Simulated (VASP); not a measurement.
# Ag2O (Pn-3m) in VASP: notebook

The runs below take Ag2O through single point, with PBE.

Everything below comes from runs of VASP 6.6.1. Logs are shortened: lines on timing, memory, paths and dates and some standing lists are left out, and cuts for length are marked.

**1. The cell of the first run**

Symmetry: Pn-3m, No. 224, cubic system. Conventional cell: a = 4.714 Å, b = 4.714 Å, c = 4.714 Å, α = 90.00°, β = 90.00°, γ = 90.00°. Within 2.7 Å of Ag (site symmetry -3m) lie 2 O at 2.04 Å. O (site symmetry -43m) has 4 Ag at 2.04 Å within 2.7 Å.

**2. Single point, PBE (17.46 Å³/atom)**

INCAR

```
SYSTEM = Ag2O
  PREC = Accurate
  ENCUT = 600
  EDIFF = 1E-6
  ISMEAR = -1
  SIGMA = 0.02
  LREAL = .False.
  LASPH = .True.
  NELM = 120
  ALGO = Normal
  ISIF = 2
  LWAVE = .False.
  LCHARG = .True.
  GGA = PE
  LELF = .True.
  LVHAR = .True.
  NBANDS = 37
  GGA_COMPAT = .False.
```

KPOINTS

```
regular mesh
0
Gamma
  4 4 4
  0 0 0
```

POSCAR

```
Ag2O
1.0
    4.7139024040      0.0000000000      0.0000000000
    0.0000000000      4.7139024040      0.0000000000
    0.0000000000      0.0000000000      4.7139024040
Ag O
4 2
Direct
    0.2500000000      0.2500000000      0.2500000000
    0.2500000000      0.7500000000      0.7500000000
    0.7500000000      0.7500000000      0.2500000000
    0.7500000000      0.2500000000      0.7500000000
    0.0000000000      0.0000000000      0.0000000000
    0.5000000000      0.5000000000      0.5000000000
```

Potentials or basis: VASP PAW PBE potentials, release 64 (Ag, O).

Started as:

```
$ cat potpaw_PBE.64/Ag/POTCAR potpaw_PBE.64/O/POTCAR > POTCAR
$ mpirun -np 1 vasp_std > vasp.out
```

OUTCAR:

```text
SYSTEM = Ag2O
   PREC = Accurate
   ENCUT = 600
   EDIFF = 1E-6
   ISMEAR = -1
   LREAL = .False.
   LASPH = .True.
   NELM = 120
   ISIF = 2
   GGA = PE

 ion  position               nearest neighbor table
   1  0.250  0.250  0.250-   5 2.04   6 2.04   4 3.33   2 3.33   3 3.33   2 3.33   4 3.33   2 3.33
                             3 3.33   2 3.33   3 3.33   4 3.33   4 3.33   3 3.33
   2  0.250  0.750  0.750-   5 2.04   6 2.04   4 3.33   1 3.33   3 3.33   1 3.33   3 3.33   1 3.33
                             4 3.33   1 3.33   3 3.33   4 3.33   3 3.33   4 3.33
   3  0.750  0.750  0.250-   5 2.04   6 2.04   4 3.33   1 3.33   2 3.33   2 3.33   4 3.33   1 3.33
                             4 3.33   4 3.33   1 3.33   2 3.33   2 3.33   1 3.33
   4  0.750  0.250  0.750-   5 2.04   6 2.04   3 3.33   1 3.33   2 3.33   1 3.33   3 3.33   2 3.33
                             3 3.33   3 3.33   1 3.33   2 3.33   1 3.33   2 3.33
   5  0.000  0.000  0.000-   1 2.04   2 2.04   3 2.04   4 2.04
   6  0.500  0.500  0.500-   1 2.04   2 2.04   3 2.04   4 2.04

  LATTYP: Found a simple cubic cell.
 ALAT       =     4.7139024040

  Lattice vectors:

 A1 = (   4.7139024040,   0.0000000000,   0.0000000000)
 A2 = (   0.0000000000,   4.7139024040,   0.0000000000)
 A3 = (   0.0000000000,   0.0000000000,   4.7139024040)

Analysis of symmetry for initial positions (statically):
=====================================================================
 Subroutine PRICEL returns:
 Original cell was already a primitive cell.

 Routine SETGRP: Setting up the symmetry group for a
 simple cubic supercell.

 Subroutine GETGRP returns: Found 48 space group operations
 (whereof 24 operations were pure point group operations)
 out of a pool of 48 trial point group operations.

The static configuration has the point symmetry T_d .
 The point group associated with its full space group is O_h .

Analysis of symmetry for dynamics (positions and initial velocities):
=====================================================================
 Subroutine PRICEL returns:
 Original cell was already a primitive cell.

 Routine SETGRP: Setting up the symmetry group for a
 simple cubic supercell.

 Subroutine GETGRP returns: Found 48 space group operations
 (whereof 24 operations were pure point group operations)
 out of a pool of 48 trial point group operations.

The dynamic configuration has the point symmetry T_d .
 The point group associated with its full space group is O_h .

 Subroutine INISYM returns: Found 48 space group operations
 (whereof 24 operations are pure point group operations),
 and found     1 'primitive' translations

[... 92 lines left out ...]
   NFREE  =      0    steps in history (QN), initial steepest desc. (CG)
   ISIF   =      2    stress and relaxation
   ISYM   =      2    0-nonsym 1-usesym 2-fastsym
   POTIM  = 0.5000    time-step for ionic-motion
   TEBEG  =    0.0;   TEEND  =   0.0 temperature during run
   PSTRESS=    0.0 pullay stress
   NELECT =      56.0000    total number of electrons
   NUPDOWN=      -1.0000    fix difference up-down
   EMIN   =  10.00;   EMAX   =-10.00  energy-range for DOS
   EFERMI =   0.00;   METHOD = LEGACY
   ISMEAR =    -1;   SIGMA  =   0.02  broadening in eV -4-tet -1-fermi 0-gaus
   EFERMI_NEDOS =   21; number of points for ismear=-14 and -15
   IALGO  =     38    algorithm
   IMIX   =      4    mixing-type and parameters
     AMIX     =   0.40;   BMIX     =  1.00
     AMIX_MAG =   1.60;   BMIX_MAG =  1.00
  volume/ion in A,a.u.               =      17.46       117.81
  Fermi-wavevector in a.u.,A,eV,Ry     =   1.328690  2.510860 24.019949  1.765416
  Thomas-Fermi vector in A             =   2.457908
   LORBIT       =      0    0 simple, 1 ext, 2 COOP (PROOUT), +10 PAW based schemes
   GGA     = PE    functional components
   LHFCALC =     F    Hartree Fock is set to
   AEXX    =    0.0000 exact exchange contribution
   IVDW    =     0    specifies the selected vdW correction
   LEPSILON=     F    determine dielectric tensor
   LRPA    =     F    only Hartree local field effects (RPA)
 non-spin polarized calculation
  energy-cutoff  :      600.00
  volume of cell :      104.75
 maximum number of plane-waves:      3532
 NGX is ok and might be reduce to    40

 number of electron      56.0000028 magnetization

 Free energy of the ion-electron system (eV)
  ---------------------------------------------------
  ext. energy  EPLUGINS =         0.00000000
  ---------------------------------------------------
  free energy    TOTEN  =       -21.35773495 eV

  energy without entropy =      -21.35652396  energy(sigma->0) =      -21.35712945

 E-fermi :   4.7806     XC(G=0): -10.5551

 val. band max:        4.7453803105   @ k =   0.0000   0.0000   0.0000
 cond. band min:       4.7854836655   @ k =   0.0000   0.0000   0.0000
 fundamental gap:      0.0401033550
 Fermi energy:         4.7806294661

 k-point     1 :       0.0000    0.0000    0.0000
  band No.  band energies     occupation
      1     -14.2019      2.00000
      2     -13.5033      2.00000
      3      -2.1824      2.00000
      4      -2.1824      2.00000
      5      -2.1824      2.00000
      6       0.0618      2.00000
[... 389 lines left out ...]
     36      10.9575      0.00000
     37      17.6214      0.00000

------------------------ aborting loop because EDIFF is reached ----------------------------------------

  FORCE on cell =-STRESS in cart. coord.  units (eV):
  Direction    XX          YY          ZZ          XY          YZ          ZX
  --------------------------------------------------------------------------------------
  -------------------------------------------------------------------------------------
  Total        3.2675898      3.2675898      3.2675898     -0.0000000     -0.0000000     -0.0000000
  in kB       49.9800113     49.9800113     49.9800113     -0.0000000     -0.0000000     -0.0000000
  external PRESSURE =      49.9800113 kB  Pullay stress =       0.0000000 kB

 VOLUME and BASIS-vectors are now :
 -----------------------------------------------------------------------------
  energy-cutoff  :      600.00
  volume of cell :      104.75
      direct lattice vectors                 reciprocal lattice vectors
     4.713902404  0.000000000  0.000000000     0.212138461  0.000000000  0.000000000
     0.000000000  4.713902404  0.000000000     0.000000000  0.212138461  0.000000000
     0.000000000  0.000000000  4.713902404     0.000000000  0.000000000  0.212138461

 POSITION                                       TOTAL-FORCE (eV/Angst)
 -----------------------------------------------------------------------------------
      1.17848      1.17848      1.17848        -0.000000      0.000000     -0.000000
      1.17848      3.53543      3.53543         0.000000      0.000000     -0.000000
      3.53543      3.53543      1.17848         0.000000     -0.000000      0.000000
      3.53543      1.17848      3.53543        -0.000000     -0.000000      0.000000
      0.00000      0.00000      0.00000        -0.000000      0.000000      0.000000
      2.35695      2.35695      2.35695        -0.000000      0.000000      0.000000
 -----------------------------------------------------------------------------------
    total drift:                                0.000000     -0.000000     -0.000000

  FREE ENERGIE OF THE ION-ELECTRON SYSTEM (eV)
  ---------------------------------------------------
  free  energy   TOTEN  =       -21.3577349483 eV

  energy  without entropy=      -21.3565239564  energy(sigma->0) =      -21.35712945
```

OSZICAR:

```text
N       E                     dE             d eps       ncg     rms          rms(c)
DAV:   1     0.418492540316E+03    0.41849E+03   -0.30801E+04   740   0.163E+03
DAV:   2    -0.236842599941E+01   -0.42086E+03   -0.40093E+03   798   0.361E+02
DAV:   3    -0.252656188866E+02   -0.22897E+02   -0.22623E+02   834   0.845E+01
DAV:   4    -0.254686232839E+02   -0.20300E+00   -0.20287E+00   795   0.845E+00
DAV:   5    -0.254698675542E+02   -0.12443E-02   -0.12442E-02   818   0.650E-01    0.212E+01
DAV:   6    -0.216262785247E+02    0.38436E+01   -0.18651E+01   850   0.328E+01    0.128E+01
DAV:   7    -0.213804499399E+02    0.24583E+00   -0.21722E+00   748   0.116E+01    0.920E+00
DAV:   8    -0.214416272453E+02   -0.61177E-01   -0.10873E+00   755   0.526E+00    0.355E+00
DAV:   9    -0.213573467238E+02    0.84281E-01   -0.23920E-01   830   0.292E+00    0.563E-01
DAV:  10    -0.213577578794E+02   -0.41116E-03   -0.19546E-02   740   0.794E-01    0.209E-01
DAV:  11    -0.213577302223E+02    0.27657E-04   -0.21654E-04   831   0.824E-02    0.176E-01
DAV:  12    -0.213577647121E+02   -0.34490E-04   -0.12717E-04   763   0.916E-02    0.482E-02
DAV:  13    -0.213577342086E+02    0.30504E-04   -0.63082E-05   929   0.705E-02    0.284E-02
DAV:  14    -0.213577352168E+02   -0.10082E-05   -0.19600E-05   724   0.236E-02    0.198E-02
DAV:  15    -0.213577349483E+02    0.26848E-06   -0.16080E-06   492   0.771E-03
   1 F= -.21357735E+02 E0= -.21357129E+02  d E =-.121099E-02
```

stdout:

```text
POSCAR found type information on POSCAR AgO
 POSCAR found :  2 types and       6 ions
 scaLAPACK will be used
 LDA part: xc-table for (Slater+PW92), standard interpolation
 POSCAR, INCAR and KPOINTS ok, starting setup
 FFT: planning ... GRIDC
 FFT: planning ... GRID_SOFT
 FFT: planning ... GRID
 WAVECAR not read
 entering main loop
```

It took 41 s on 1 thread of Intel Xeon 6975P-C (Granite Rapids), shared host; peak memory 0.25 GiB.

What came out:

```yaml
Free_energy: -21.3577 eV
Pressure: 5.0 GPa
Band_gap_on_the_k_mesh: 0.04 eV
```

Caveat: the cell stands under pressure; semilocal functionals underestimate gaps, and a narrow one can read as zero.

**3. Single point, PBE (18.02 Å³/atom)**

This run uses another cell than the first one, of 18.02 Å³/atom.

INCAR

```
SYSTEM = Ag2O
ALGO     = Normal         ! electronic algorithm
EDIFF    = 1E-6           ! SCF threshold, eV
ENCUT    = 600            ! plane-wave cutoff, eV
GGA      = PE             ! functional
GGA_COMPAT= .FALSE.      
ISIF     = 2              ! what is computed and relaxed
ISMEAR   = -1             ! smearing method
LASPH    = .TRUE.         ! aspherical terms in the spheres
LCHARG   = .FALSE.        ! write CHGCAR
LREAL    = .FALSE.        ! projectors in reciprocal space
LWAVE    = .FALSE.        ! write WAVECAR
NBANDS   = 37             ! bands
NELM     = 120            ! most SCF steps
PREC     = Accurate       ! precision mode
SIGMA    = 0.02           ! smearing width, eV
```

KPOINTS

```
k-points
0
G
  4 4 4
  0 0 0
```

POSCAR, as its differences from that of step 2:

```diff
@@ -2,5 +2,5 @@
 1.0
-    4.7139024040      0.0000000000      0.0000000000
-    0.0000000000      4.7139024040      0.0000000000
-    0.0000000000      0.0000000000      4.7139024040
+    4.7635260760      0.0000000000      0.0000000000
+    0.0000000000      4.7635260760      0.0000000000
+    0.0000000000      0.0000000000      4.7635260760
 Ag O
```

Potentials or basis: VASP PAW PBE potentials, release 64 (Ag, O).

Started as:

```
$ cat potpaw_PBE.64/Ag/POTCAR potpaw_PBE.64/O/POTCAR > POTCAR
$ mpirun -np 1 vasp_std > vasp.out
```

It took 43 s on 1 thread of Intel Xeon 6975P-C (Granite Rapids), shared host; peak memory 0.24 GiB.

Results (log left out):

```
Free energy            : -21.4358 eV
Pressure               : 2.2 GPa
Band gap on the k mesh : zero (filled and empty bands touch)
```

Levels at points of the mesh, in eV from the Fermi level:
```csv
k point,band 24,band 25,band 26,band 27,band 28,band 29,band 30,band 31,band 32,band 33
"(0.00, 0.00, 0.00)",-2.60,-2.60,-0.03,-0.02,-0.02,-0.02,2.10,2.10,7.14,7.14
"(0.50, 0.00, 0.00)",-2.56,-1.57,-1.57,-0.47,-0.47,2.04,2.04,4.75,4.75,6.82
"(0.50, 0.50, 0.00)",-1.94,-1.59,-1.59,-0.81,-0.81,2.09,2.09,3.70,3.70,6.73
"(0.50, 0.50, 0.50)",-2.68,-1.76,-0.69,-0.69,-0.69,2.63,2.63,2.63,4.79,4.79
```

Caveat: semilocal functionals underestimate gaps, and a narrow one can read as zero.

The gap in the log of VASP goes by the Fermi energy; the results here count the filled bands.